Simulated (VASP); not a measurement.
# Rh (P6_3/mmc) in VASP: further runs

The runs below take Rh through single point, with HSE06, PBEsol.

Program: VASP 6.6.1. These are calculated values, not measurements. Logs are shortened: lines on timing, memory, paths and dates and some standing lists are left out, and cuts for length are marked.

### 1 The cell of the first run

Symmetry: P6_3/mmc, No. 194, hexagonal system. The conventional cell has a = 2.749 Å, b = 2.749 Å, c = 4.458 Å, α = 90.00°, β = 90.00°, γ = 120.00°. Rh (site symmetry -6m2) has 12 Rh at 2.74 to 2.75 Å within 3.6 Å.

This isn't the form of Rh at room conditions, which is fcc.

### 2 Single point, HSE06

File POSCAR:

```
Rh
1.0
    2.7490655232      0.0000000000      0.0000000000
   -1.3745327616      2.3807605798      0.0000000000
    0.0000000000      0.0000000000      4.4578175964
Rh
2
Direct
    0.3333333333      0.6666666667      0.2500000000
    0.6666666667      0.3333333333      0.7500000000
```

File INCAR.step1:

```
SYSTEM = Rh
PREC     = Accurate       ! precision mode
ENCUT    = 520            ! plane-wave cutoff, eV
EDIFF    = 1E-5           ! SCF threshold, eV
ISMEAR   = -1             ! smearing method
SIGMA    = 0.05           ! smearing width, eV
LREAL    = .False.        ! projectors in reciprocal space
LASPH    = .True.         ! aspherical terms in the spheres
NELM     = 80             ! most SCF steps
ALGO     = Normal         ! electronic algorithm
ISIF     = 2              ! what is computed and relaxed
LWAVE    = .True.         ! write WAVECAR
GGA      = PE             ! functional
NBANDS   = 22             ! bands
```

File INCAR.step2:

```
SYSTEM = Rh
PREC     = Accurate       ! precision mode
ENCUT    = 520            ! plane-wave cutoff, eV
EDIFF    = 1E-7           ! SCF threshold, eV
ISMEAR   = -1             ! smearing method
SIGMA    = 0.05           ! smearing width, eV
LREAL    = .False.        ! projectors in reciprocal space
LASPH    = .True.         ! aspherical terms in the spheres
NELM     = 80             ! most SCF steps
ALGO     = Normal         ! electronic algorithm
ISIF     = 2              ! what is computed and relaxed
LWAVE    = .False.        ! write WAVECAR
LCHARG   = .True.         ! write CHGCAR
GGA      = PE             ! functional
LHFCALC  = .True.         ! exact exchange
HFSCREEN = 0.2079         ! screening, 1/A
PRECFOCK = Normal       
LELF     = .True.         ! ELF
LVHAR    = .True.       
ISTART   = 1            
NBANDS   = 22             ! bands
```

File KPOINTS:

```
Automatic mesh
0
Gamma
  6 6 4
  0 0 0
```

Potentials or basis: VASP PAW PBE potentials, release 64 (Rh_pv).

Launch:

```sh
cat potpaw_PBE.64/Rh_pv/POTCAR > POTCAR
cp INCAR.step1 INCAR
mpirun -np 1 vasp_std > vasp.out
cp INCAR.step2 INCAR
mpirun -np 1 vasp_std > vasp.out
```

OUTCAR:

```text
SYSTEM = Rh
   PREC = Accurate
   ENCUT = 520
   EDIFF = 1E-7
   ISMEAR = -1
   LREAL = .False.
   LASPH = .True.
   NELM = 80
   ISIF = 2
   GGA = PE
   LHFCALC = .True.
   HFSCREEN = 0.2079
   PRECFOCK = Normal
   ISTART = 1

 ion  position               nearest neighbor table
   1  0.333  0.667  0.250-   2 2.74   2 2.74   2 2.74   2 2.74   2 2.74   2 2.74
   2  0.667  0.333  0.750-   1 2.74   1 2.74   1 2.74   1 2.74   1 2.74   1 2.74

  LATTYP: Found a hexagonal cell.
 ALAT       =     2.7490655232
 C/A-ratio  =     1.6215756077

  Lattice vectors:

 A1 = (   2.7490655232,   0.0000000000,   0.0000000000)
 A2 = (  -1.3745327616,   2.3807605798,   0.0000000000)
 A3 = (   0.0000000000,   0.0000000000,   4.4578175964)

Analysis of symmetry for initial positions (statically):
=====================================================================
 Subroutine PRICEL returns:
 Original cell was already a primitive cell.

 Routine SETGRP: Setting up the symmetry group for a
 hexagonal supercell.

 Subroutine GETGRP returns: Found 24 space group operations
 (whereof 12 operations were pure point group operations)
 out of a pool of 24 trial point group operations.

The static configuration has the point symmetry D_3d.
 The point group associated with its full space group is D_6h.

Analysis of symmetry for dynamics (positions and initial velocities):
=====================================================================
 Subroutine PRICEL returns:
 Original cell was already a primitive cell.

 Routine SETGRP: Setting up the symmetry group for a
 hexagonal supercell.

 Subroutine GETGRP returns: Found 24 space group operations
 (whereof 12 operations were pure point group operations)
 out of a pool of 24 trial point group operations.

The dynamic configuration has the point symmetry D_3d.
 The point group associated with its full space group is D_6h.

 Subroutine INISYM returns: Found 24 space group operations
 (whereof 12 operations are pure point group operations),
 and found     1 'primitive' translations

----------------------------------------------------------------------------------------

                                     Primitive cell

  volume of cell :      29.1758

[... 84 lines left out ...]
   EDIFF  = 0.1E-06   stopping-criterion for ELM
   LREAL  =      F    real-space projection
   EDIFFG = 0.1E-05   stopping-criterion for IOM
   NSW    =      0    number of steps for IOM
   IBRION =     -1    ionic relax: 0-MD 1-quasi-New 2-CG
   NFREE  =      0    steps in history (QN), initial steepest desc. (CG)
   ISIF   =      2    stress and relaxation
   ISYM   =      3    0-nonsym 1-usesym 2-fastsym
   POTIM  = 0.5000    time-step for ionic-motion
   TEBEG  =    0.0;   TEEND  =   0.0 temperature during run
   PSTRESS=    0.0 pullay stress
   NELECT =      30.0000    total number of electrons
   NUPDOWN=      -1.0000    fix difference up-down
   EMIN   =  10.00;   EMAX   =-10.00  energy-range for DOS
   EFERMI =   0.00;   METHOD = LEGACY
   ISMEAR =    -1;   SIGMA  =   0.05  broadening in eV -4-tet -1-fermi 0-gaus
   EFERMI_NEDOS =   21; number of points for ismear=-14 and -15
   IALGO  =     38    algorithm
   IMIX   =      1    mixing-type and parameters
     AMIX     =   0.40;   BMIX     =  1.00
     AMIX_MAG =   1.60;   BMIX_MAG =  1.00
  volume/ion in A,a.u.               =      14.59        98.44
  Fermi-wavevector in a.u.,A,eV,Ry     =   1.652371  3.122528 37.148391  2.730330
  Thomas-Fermi vector in A             =   2.740991
   LORBIT       =      0    0 simple, 1 ext, 2 COOP (PROOUT), +10 PAW based schemes
   GGA     = PE    functional components
   LHFCALC =     T    Hartree Fock is set to
   PRECFOCK=normal    Normal, Fast or Accurate (Low or Medium for compatibility)
   ENCUT4O =  -1.0   cutoff for four orbital integrals eV
   NKREDX  =     1    reduce k-point grid by
   NKREDY  =     1    reduce k-point grid by
   NKREDZ  =     1    reduce k-point grid by
   AEXX    =    0.2500 exact exchange contribution
   HFSCREEN=    0.2079 screening length (either q_TF or 0.3 A-1)
   HFSCREENC=   0.2079 screening length for correlation (either q_TF or 0.3 A-1)
   ENCUTFOCK=  -1.0 apply spherical cutoff to Coloumb kernel
   IVDW    =     0    specifies the selected vdW correction
   LEPSILON=     F    determine dielectric tensor
   LRPA    =     F    only Hartree local field effects (RPA)
 non-spin polarized calculation
  energy-cutoff  :      520.00
  volume of cell :       29.18
 maximum number of plane-waves:       798
  NGX = 16; NGY = 16; NGZ = 28

 number of electron      30.0000003 magnetization

 Free energy of the ion-electron system (eV)
  ---------------------------------------------------
  ext. energy  EPLUGINS =         0.00000000
  ---------------------------------------------------
  free energy    TOTEN  =       -16.63980733 eV

  energy without entropy =      -16.62333094  energy(sigma->0) =      -16.63156914

 E-fermi :  10.2910     XC(G=0): -11.0953

 val. band max:       10.2618491114   @ k =   0.1667   0.1667   0.0000
 cond. band min:      10.3059685174   @ k =   0.3333   0.3333   0.0000
 fundamental gap:      0.0441194060
 Fermi energy:        10.2909896620

 k-point     1 :       0.0000    0.0000    0.0000
  band No.  band energies     occupation
      1     -39.6668      2.00000
      2     -38.9814      2.00000
      3     -38.9814      2.00000
      4     -38.9349      2.00000
      5     -38.8655      2.00000
      6     -38.8655      2.00000
[... 514 lines left out ...]
     21      21.5836      0.00000
     22      21.5836      0.00000

------------------------ aborting loop because EDIFF is reached ----------------------------------------

  FORCE on cell =-STRESS in cart. coord.  units (eV):
  Direction    XX          YY          ZZ          XY          YZ          ZX
  --------------------------------------------------------------------------------------
  -------------------------------------------------------------------------------------
  Total       -2.8403486     -2.8403486     -4.1136381     -0.0000000      0.0000000      0.0000000
  in kB     -155.9764840   -155.9764840   -225.8986093     -0.0000000      0.0000000      0.0000000
  external PRESSURE =    -179.2838591 kB  Pullay stress =       0.0000000 kB

 VOLUME and BASIS-vectors are now :
 -----------------------------------------------------------------------------
  energy-cutoff  :      520.00
  volume of cell :       29.18
      direct lattice vectors                 reciprocal lattice vectors
     2.749065523  0.000000000  0.000000000     0.363759973  0.210016918  0.000000000
    -1.374532762  2.380760580  0.000000000     0.000000000  0.420033836  0.000000000
     0.000000000  0.000000000  4.457817596     0.000000000  0.000000000  0.224325015

 POSITION                                       TOTAL-FORCE (eV/Angst)
 -----------------------------------------------------------------------------------
     -0.00000      1.58717      1.11445         0.000000      0.000000      0.000000
      1.37453      0.79359      3.34336        -0.000000     -0.000000     -0.000000
 -----------------------------------------------------------------------------------
    total drift:                               -0.000000      0.000000     -0.000000

  FREE ENERGIE OF THE ION-ELECTRON SYSTEM (eV)
  ---------------------------------------------------
  free  energy   TOTEN  =       -16.6398073316 eV

  energy  without entropy=      -16.6233309415  energy(sigma->0) =      -16.63156914
```

OUTCAR.step1:

```text
SYSTEM = Rh
   PREC = Accurate
   ENCUT = 520
   EDIFF = 1E-5
   ISMEAR = -1
   LREAL = .False.
[... 743 lines left out ...]
     -0.00000      1.58717      1.11445        -0.000000      0.000000      0.000000
      1.37453      0.79359      3.34336         0.000000      0.000000      0.000000
 -----------------------------------------------------------------------------------
    total drift:                               -0.000000      0.000000     -0.000000

  FREE ENERGIE OF THE ION-ELECTRON SYSTEM (eV)
  ---------------------------------------------------
  free  energy   TOTEN  =       -14.4022482908 eV

  energy  without entropy=      -14.3766673986  energy(sigma->0) =      -14.38945784
```

OSZICAR.step1:

```text
N       E                     dE             d eps       ncg     rms          rms(c)
DAV:   1     0.327602734034E+03    0.32760E+03   -0.18933E+04   924   0.157E+03
DAV:   2    -0.801268905836E+01   -0.33562E+03   -0.32299E+03   954   0.472E+02
DAV:   3    -0.153425769185E+02   -0.73299E+01   -0.72296E+01  1086   0.778E+01
DAV:   4    -0.153944449852E+02   -0.51868E-01   -0.51854E-01  1046   0.651E+00
DAV:   5    -0.153952368771E+02   -0.79189E-03   -0.79188E-03  1074   0.856E-01    0.125E+01
DAV:   6    -0.144311538529E+02    0.96408E+00   -0.24346E+00  1002   0.163E+01    0.417E+00
DAV:   7    -0.144080347186E+02    0.23119E-01   -0.29975E-02  1014   0.148E+00    0.209E+00
DAV:   8    -0.144024257244E+02    0.56090E-02   -0.51540E-03  1004   0.809E-01    0.228E-01
DAV:   9    -0.144022340760E+02    0.19165E-03   -0.15695E-04  1074   0.143E-01    0.372E-02
DAV:  10    -0.144022493289E+02   -0.15253E-04   -0.78497E-06   612   0.303E-02    0.768E-03
DAV:  11    -0.144022482908E+02    0.10381E-05   -0.10146E-06   480   0.113E-02
   1 F= -.14402248E+02 E0= -.14389458E+02  d E =-.255809E-01
```

It took 75 min on 1 thread of AMD EPYC 7R13 (Zen 3), shared host; peak memory 0.23 GiB.

What came out:

| Item | Value |
| --- | --- |
| Free energy | -16.6398 eV |
| Pressure | -17.9 GPa |
| Band gap on the k mesh | zero (bands 15 and 16 overlap by 2.58 eV) |

Stress tensor (GPa, compression positive):
```
-15.60   0.00   0.00
  0.00 -15.60   0.00
  0.00   0.00 -22.59
```

Caveat: the k points lie up to 0.44 Å⁻¹ apart, too coarse for converged energies and pressures of a metal; the PAW data sets were made with another functional, which shifts forces and pressure a little.

### 3 Single point, PBEsol

This run uses another cell than the first one, of 12.48 Å³/atom.

File INCAR:

```
SYSTEM = Rh
ALGO     = Normal         ! electronic algorithm
EDIFF    = 1E-6           ! SCF threshold, eV
ENCUT    = 520            ! plane-wave cutoff, eV
GGA      = PS             ! functional
ISIF     = 2              ! what is computed and relaxed
ISMEAR   = -1             ! smearing method
LASPH    = .True.         ! aspherical terms in the spheres
LCHARG   = .True.         ! write CHGCAR
LELF     = .True.         ! ELF
LREAL    = .False.        ! projectors in reciprocal space
LVHAR    = .True.       
LWAVE    = .False.        ! write WAVECAR
NBANDS   = 22             ! bands
NELM     = 60             ! most SCF steps
PREC     = Accurate       ! precision mode
SIGMA    = 0.05           ! smearing width, eV
```

File KPOINTS:

```
k-points
0
Gamma
  11 11 6
  0 0 0
```

File POSCAR:

```
Rh
1.0
    2.6105941836      0.0000000000      0.0000000000
   -1.3052970918      2.2608408819      0.0000000000
    0.0000000000      0.0000000000      4.2275371985
Rh
2
Direct
    0.3333333333      0.6666666667      0.2500000000
    0.6666666667      0.3333333333      0.7500000000
```

Potentials or basis: VASP PAW PBE potentials, release 64 (Rh_pv).

Launch:

```sh
cat potpaw_PBE.64/Rh_pv/POTCAR > POTCAR
mpirun -np 1 vasp_std > vasp.out
```

Run time: 22 s. Hardware: 1 thread of Intel Xeon Platinum 8559C (Emerald Rapids), shared host; peak memory 0.15 GiB.

The run converged. Its results:

```yaml
Free_energy: -16.0154 eV
Pressure: 29.9 GPa
Band_gap_on_the_k_mesh: zero (bands 15 and 16 overlap by 2.80 eV)
```

Levels at points of the mesh, in eV from the Fermi level:
| k point | band 13 | band 14 | band 15 | band 16 | band 17 | band 18 |
| --- | --- | --- | --- | --- | --- | --- |
| (0.00, 0.00, 0.00) | -2.94 | -2.22 | -2.22 | 0.16 | 0.16 | 0.53 |
| (0.00, 0.00, 0.50) | -3.68 | -3.68 | -0.49 | -0.49 | -0.49 | -0.49 |

Caveat: the cell stands under pressure; the PAW data sets were made with another functional, which shifts forces and pressure a little.

[end of part 1 of 2]

The gap in the log of VASP goes by the Fermi energy; the results here count the filled bands.